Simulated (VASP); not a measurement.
# CoSi2 (Fm-3m) in VASP: further runs

CoSi2 is run at these levels: PBEsol; tasks: single point.

Program: VASP 6.6.1. These are calculated values, not measurements. Logs are shortened: lines on timing, memory, paths and dates and some standing lists are left out, and cuts for length are marked.

## Step 1: The cell of the first run

It takes space group Fm-3m (No. 225, cubic). The conventional cell has a = 5.451 Å, b = 5.451 Å, c = 5.451 Å, α = 90.00°, β = 90.00°, γ = 90.00°. Co (site symmetry m-3m) has 8 Si at 2.36 Å within 3.1 Å. Si (site symmetry -43m) has 4 Co at 2.36 Å and 6 Si at 2.73 Å within 3.1 Å.

## Step 2: Single point, PBEsol (13.50 Å³/atom)

Contents of INCAR:

```
ALGO = Normal
EDIFF = 1E-6
ENCUT = 520
GGA = PS
ISIF = 2
ISMEAR = 0
LASPH = True
LCHARG = True
LELF = True
LREAL = False
LVHAR = True
LWAVE = False
NBANDS = 16
NELM = 60
PREC = Accurate
SIGMA = 0.15
```

Contents of KPOINTS:

```
k-points
0
Gamma
  14 14 14
```

Contents of POSCAR:

```
CoSi2
1.0
    0.0000000000      2.7254116596      2.7254116596
    2.7254116596      0.0000000000      2.7254116596
    2.7254116596      2.7254116596      0.0000000000
Co Si
1 2
Direct
    0.0000000000      0.0000000000      0.0000000000
    0.2500000000      0.2500000000      0.2500000000
    0.7500000000      0.7500000000      0.7500000000
```

Potentials or basis: VASP PAW PBE potentials, release 64 (Co, Si).

Started as:

```
$ cat potpaw_PBE.64/Co/POTCAR potpaw_PBE.64/Si/POTCAR > POTCAR
$ mpirun -np 1 vasp_std > vasp.out
```

OUTCAR:

```text
EDIFF = 1E-6
   ENCUT = 520
   GGA = PS
   ISIF = 2
   ISMEAR = 0
   LASPH = True
   LREAL = False
   NELM = 60
   PREC = Accurate

 ion  position               nearest neighbor table
   1  0.000  0.000  0.000-   3 2.36   3 2.36   3 2.36   2 2.36   3 2.36   2 2.36   2 2.36   2 2.36

   2  0.250  0.250  0.250-   1 2.36   1 2.36   1 2.36   1 2.36   3 2.73   3 2.73   3 2.73   3 2.73
                             3 2.73   3 2.73
   3  0.750  0.750  0.750-   1 2.36   1 2.36   1 2.36   1 2.36   2 2.73   2 2.73   2 2.73   2 2.73
                             2 2.73   2 2.73

  LATTYP: Found a face centered cubic cell.
 ALAT       =     5.4508233192

  Lattice vectors:

 A1 = (   0.0000000000,   2.7254116596,   2.7254116596)
 A2 = (   2.7254116596,   0.0000000000,   2.7254116596)
 A3 = (   2.7254116596,   2.7254116596,   0.0000000000)

Analysis of symmetry for initial positions (statically):
=====================================================================
 Subroutine PRICEL returns:
 Original cell was already a primitive cell.

 Routine SETGRP: Setting up the symmetry group for a
 face centered cubic supercell.

 Subroutine GETGRP returns: Found 48 space group operations
 (whereof 48 operations were pure point group operations)
 out of a pool of 48 trial point group operations.

The static configuration has the point symmetry O_h .

Analysis of symmetry for dynamics (positions and initial velocities):
=====================================================================
 Subroutine PRICEL returns:
 Original cell was already a primitive cell.

 Routine SETGRP: Setting up the symmetry group for a
 face centered cubic supercell.

 Subroutine GETGRP returns: Found 48 space group operations
 (whereof 48 operations were pure point group operations)
 out of a pool of 48 trial point group operations.

The dynamic configuration has the point symmetry O_h .

 Subroutine INISYM returns: Found 48 space group operations
 (whereof 48 operations are pure point group operations),
 and found     1 'primitive' translations

----------------------------------------------------------------------------------------

                                     Primitive cell

  volume of cell :      40.4880

  direct lattice vectors                    reciprocal lattice vectors
[... 88 lines left out ...]
   NELM   =     60;   NELMIN=  2; NELMDL= -5     # of ELM steps
   EDIFF  = 0.1E-05   stopping-criterion for ELM
   LREAL  =      F    real-space projection
   EDIFFG = 0.1E-04   stopping-criterion for IOM
   NSW    =      0    number of steps for IOM
   IBRION =     -1    ionic relax: 0-MD 1-quasi-New 2-CG
   NFREE  =      0    steps in history (QN), initial steepest desc. (CG)
   ISIF   =      2    stress and relaxation
   ISYM   =      2    0-nonsym 1-usesym 2-fastsym
   POTIM  = 0.5000    time-step for ionic-motion
   TEBEG  =    0.0;   TEEND  =   0.0 temperature during run
   PSTRESS=    0.0 pullay stress
   NELECT =      17.0000    total number of electrons
   NUPDOWN=      -1.0000    fix difference up-down
   EMIN   =  10.00;   EMAX   =-10.00  energy-range for DOS
   EFERMI =   0.00;   METHOD = LEGACY
   ISMEAR =     0;   SIGMA  =   0.15  broadening in eV -4-tet -1-fermi 0-gaus
   EFERMI_NEDOS =   21; number of points for ismear=-14 and -15
   IALGO  =     38    algorithm
   IMIX   =      4    mixing-type and parameters
     AMIX     =   0.40;   BMIX     =  1.00
     AMIX_MAG =   1.60;   BMIX_MAG =  1.00
  volume/ion in A,a.u.               =      13.50        91.08
  Fermi-wavevector in a.u.,A,eV,Ry     =   1.225883  2.316583 20.446688  1.502789
  Thomas-Fermi vector in A             =   2.360904
   LORBIT       =      0    0 simple, 1 ext, 2 COOP (PROOUT), +10 PAW based schemes
   GGA     = PS    functional components
   LHFCALC =     F    Hartree Fock is set to
   AEXX    =    0.0000 exact exchange contribution
   IVDW    =     0    specifies the selected vdW correction
   LEPSILON=     F    determine dielectric tensor
   LRPA    =     F    only Hartree local field effects (RPA)
 non-spin polarized calculation
 Gauss-broadening in eV      SIGMA  =   0.15
  energy-cutoff  :      520.00
  volume of cell :       40.49
 maximum number of plane-waves:      1106
 NGX is ok and might be reduce to    30
   NGX = 15   NGY = 15   NGZ = 15

 number of electron      16.9999999 magnetization

 Free energy of the ion-electron system (eV)
  ---------------------------------------------------
  ext. energy  EPLUGINS =         0.00000000
  ---------------------------------------------------
  free energy    TOTEN  =       -20.86266419 eV

  energy without entropy =      -20.85055009  energy(sigma->0) =      -20.85660714

 E-fermi :   9.3065     XC(G=0): -11.6168

 val. band max:        9.2365638229   @ k =   0.4286   0.0714   0.0000
 cond. band min:       9.3126976907   @ k =   0.4286   0.2143   0.0714
 fundamental gap:      0.0761338678
 Fermi energy:         9.3065420718

 k-point     1 :       0.0000    0.0000    0.0000
  band No.  band energies     occupation
      1      -3.4142      2.00000
      2       5.4524      2.00000
      3       5.4524      2.00000
      4       5.4524      2.00000
      5       7.5663      2.00000
      6       7.5663      2.00000
[... 433 lines left out ...]
      3       5.5758      2.00000
      4       5.6504      2.00000
      5       6.7632      2.00000
      6       7.7251      2.00000
[... 8 lines left out ...]
     15      17.4196      0.00000
     16      17.6012      0.00000

 [... further k-points ...]

------------------------ aborting loop because EDIFF is reached ----------------------------------------

  FORCE on cell =-STRESS in cart. coord.  units (eV):
  Direction    XX          YY          ZZ          XY          YZ          ZX
  --------------------------------------------------------------------------------------
  -------------------------------------------------------------------------------------
  Total       -3.1731421     -3.1731421     -3.1731421      0.0000000      0.0000000     -0.0000000
  in kB     -125.5664967   -125.5664967   -125.5664967      0.0000000      0.0000000     -0.0000000
  external PRESSURE =    -125.5664967 kB  Pullay stress =       0.0000000 kB

 VOLUME and BASIS-vectors are now :
 -----------------------------------------------------------------------------
  energy-cutoff  :      520.00
  volume of cell :       40.49
      direct lattice vectors                 reciprocal lattice vectors
     0.000000000  2.725411660  2.725411660    -0.183458524  0.183458524  0.183458524
     2.725411660  0.000000000  2.725411660     0.183458524 -0.183458524  0.183458524
     2.725411660  2.725411660  0.000000000     0.183458524  0.183458524 -0.183458524

 POSITION                                       TOTAL-FORCE (eV/Angst)
 -----------------------------------------------------------------------------------
      0.00000      0.00000      0.00000         0.000000      0.000000      0.000000
      1.36271      1.36271      1.36271        -0.000000     -0.000000     -0.000000
      4.08812      4.08812      4.08812         0.000000     -0.000000     -0.000000
 -----------------------------------------------------------------------------------
    total drift:                                0.000000     -0.000000     -0.000000

  FREE ENERGIE OF THE ION-ELECTRON SYSTEM (eV)
  ---------------------------------------------------
  free  energy   TOTEN  =       -20.8626641904 eV

  energy  without entropy=      -20.8505500919  energy(sigma->0) =      -20.85660714
```

OSZICAR:

```text
N       E                     dE             d eps       ncg     rms          rms(c)
DAV:   1     0.564039816268E+02    0.56404E+02   -0.66872E+03  3352   0.998E+02
DAV:   2    -0.194098565486E+02   -0.75814E+02   -0.67533E+02  3648   0.196E+02
DAV:   3    -0.224575951697E+02   -0.30477E+01   -0.29840E+01  4472   0.439E+01
DAV:   4    -0.225107216991E+02   -0.53127E-01   -0.53090E-01  3888   0.554E+00
DAV:   5    -0.225123779339E+02   -0.16562E-02   -0.16562E-02  4488   0.101E+00    0.146E+01
DAV:   6    -0.273022734299E+02   -0.47899E+01   -0.29760E+01  3512   0.112E+02    0.204E+01
DAV:   7    -0.209006341536E+02    0.64016E+01   -0.13023E+01  4160   0.862E+01    0.302E+00
DAV:   8    -0.209054242611E+02   -0.47901E-02   -0.10105E+00  4288   0.755E+00    0.205E+00
DAV:   9    -0.208638118541E+02    0.41612E-01   -0.12551E-01  3896   0.609E+00    0.554E-01
DAV:  10    -0.208630310204E+02    0.78083E-03   -0.94753E-03  4528   0.174E+00    0.200E-01
DAV:  11    -0.208626443171E+02    0.38670E-03   -0.13825E-03  4432   0.665E-01    0.514E-02
DAV:  12    -0.208626745720E+02   -0.30255E-04   -0.12233E-04  4904   0.951E-02    0.273E-02
DAV:  13    -0.208626642603E+02    0.10312E-04   -0.16613E-05  4680   0.739E-02    0.846E-03
DAV:  14    -0.208626641904E+02    0.69883E-07   -0.20462E-06  2880   0.126E-02
   1 F= -.20862664E+02 E0= -.20856607E+02  d E =-.121141E-01
```

stdout:

```text
POSCAR found type information on POSCAR CoSi
 POSCAR found :  2 types and       3 ions
 scaLAPACK will be used
 -----------------------------------------------------------------------------
|                                                                             |
|                                                                             |
|     You enforced a specific xc type in the INCAR file but a different       |
|     I HOPE YOU KNOW WHAT YOU ARE DOING!                                     |
|                                                                             |
 -----------------------------------------------------------------------------

 LDA part: xc-table for (Slater+PW92), standard interpolation
 POSCAR, INCAR and KPOINTS ok, starting setup
 FFT: planning ... GRIDC
 FFT: planning ... GRID_SOFT
 FFT: planning ... GRID
 WAVECAR not read
 entering main loop
```

Wall time 32 s (1 thread of Intel Xeon 6975P-C (Granite Rapids), shared host); peak memory 0.21 GiB.

Results:

```yaml
Free_energy: -20.8627 eV
Pressure: -12.6 GPa
Band_gap_on_the_k_mesh: zero (an odd number of electrons rules out a gap without spin polarisation)
```

Caveat: the cell stands under tension; the PAW data sets were made with another functional, which shifts forces and pressure a little; the run has no spin polarisation. Spin polarisation is off, so any magnetic state and its effect on volume and gap are missing.

## Step 3: Single point, PBEsol (13.99 Å³/atom)

This run uses another cell than the first one, of 13.99 Å³/atom.

Contents of INCAR:

```
ALGO = Normal
EDIFF = 1E-6
ENCUT = 520
GGA = PS
ISIF = 2
ISMEAR = 0
LASPH = T
LCHARG = F
LREAL = F
LWAVE = F
NBANDS = 16
NELM = 80
PREC = Accurate
SIGMA = 0.15
```

KPOINTS is that of step 2.

Contents of POSCAR:

```
CoSi2
1.0
    0.0000000000      2.7585956939      2.7585956939
    2.7585956939      0.0000000000      2.7585956939
    2.7585956939      2.7585956939      0.0000000000
Co Si
1 2
Direct
    0.0000000000      0.0000000000      0.0000000000
    0.2500000000      0.2500000000      0.2500000000
    0.7500000000      0.7500000000      0.7500000000
```

Potentials or basis: VASP PAW PBE potentials, release 64 (Co, Si).

Started as:

```
$ cat potpaw_PBE.64/Co/POTCAR potpaw_PBE.64/Si/POTCAR > POTCAR
$ mpirun -np 1 vasp_std > vasp.out
```

It took 32 s on 1 thread of Intel Xeon 6975P-C (Granite Rapids), shared host; peak memory 0.21 GiB.

Results (log left out):

| Item | Value |
| --- | --- |
| Free energy | -20.7246 eV |
| Pressure | -16.9 GPa |
| Band gap on the k mesh | zero (an odd number of electrons rules out a gap without spin polarisation) |

Levels at points of the mesh, in eV from the Fermi level:
```tsv
k point	band 7	band 8	band 9	band 10	band 11	band 12
(0.00, 0.00, 0.00)	-0.04	3.09	3.09	3.09	3.39	3.39
(0.50, 0.00, 0.00)	-1.41	-0.41	-0.41	2.36	3.16	3.16
(0.50, 0.50, 0.00)	-1.74	-1.68	-1.14	1.24	2.83	8.49
```

Caveat: the cell stands under tension; the PAW data sets were made with another functional, which shifts forces and pressure a little; the run has no spin polarisation.

## Step 4: Single point, PBEsol, collinear spin, ferromagnetic start (11.00 Å³/atom)

This run uses another cell than the first one, of 11.00 Å³/atom.

Contents of INCAR:

```
ALGO = Normal
EDIFF = 1E-7
ENCUT = 520
GGA = PS
ISIF = 2
ISMEAR = 0
ISPIN = 2
LASPH = True
LCHARG = False
LMAXMIX = 4
LORBIT = 11
LREAL = False
LWAVE = False
MAGMOM = 2.2 0 0
NBANDS = 20
NELM = 150
NUPDOWN = 2.2
PREC = Accurate
SIGMA = 0.15
```

KPOINTS is that of step 3.

Contents of POSCAR:

```
CoSi2
1.0
    0.0000000000      2.5455130630      2.5455130630
    2.5455130630      0.0000000000      2.5455130630
    2.5455130630      2.5455130630      0.0000000000
Co Si
1 2
Direct
    0.0000000000      0.0000000000      0.0000000000
    0.2500000000      0.2500000000      0.2500000000
    0.7500000000      0.7500000000      0.7500000000
```

Started as:

```
$ cat potpaw_PBE.64/Co/POTCAR potpaw_PBE.64/Si/POTCAR > POTCAR
$ mpirun -np 1 vasp_std > vasp.out
```

Run time: 69 s. Hardware: 1 thread of Intel Xeon 6975P-C (Granite Rapids), shared host; peak memory 0.24 GiB.

Results (log left out):

```
Free energy                                           : -18.0976 eV
Pressure                                              : 51.9 GPa
Net moment                                            : 2.20 μB per cell
Site moments                                          : Co +1.31; Si +0.19 μB
Valence electrons inside the program's atomic spheres : Co 9.25; Si 1.73
```

Caveat: the cell stands under pressure; the PAW data sets were made with another functional, which shifts forces and pressure a little; the total moment is fixed, so each spin has its own Fermi level.

(Part 1 of 3 ends here.)
